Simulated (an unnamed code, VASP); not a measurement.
## Pt in VASP and in the unnamed code

```
CELL_PARAMETERS angstrom
1.64240 0.94824 3.93283
-1.64240 0.94824 3.93283
0.00000 -1.89648 3.93283
ATOMIC_POSITIONS crystal
Pt 0.05770 0.05770 0.05770
Pt 0.94230 0.94230 0.94230
```

Alike in both runs: task relaxation of cell and atoms; functional PBE; k mesh 6 × 6 × 6; occupations gaussian, width 0.1 eV; no spin polarisation.

|  | VASP | unnamed code |
| --- | --- | --- |
| version | VASP 6.6.1 | unnamed code |
| potentials or method | VASP PAW PBE potentials, release 64 (Pt_sv_GW), cutoff 570 eV | scalar-relativistic, plane waves, PAW |
| valence electrons in the cell | 36 | 36 |

|  | VASP | unnamed code | unnamed code less VASP |
| --- | --- | --- | --- |
| gap on the k mesh at the Fermi level, each at its own relaxed structure (eV) | none | none | - |
| relaxed volume (Å³/atom) | 15.48 | 16.19 | +0.709 |
| relaxed length of the cell vector where the two differ most in proportion (Å) | 4.861 | 5.186 | +0.3244 |

A gap of «none» marks a metal or a gap that the smearing closes. One of these differences is far larger than is usual between the two programs; its cause wasn't traced.

The k mesh is coarse, so the values compare programs but aren't converged. Neither program's run includes spin-orbit coupling. Noted on VASP's run: the volume moved by over 15 %.
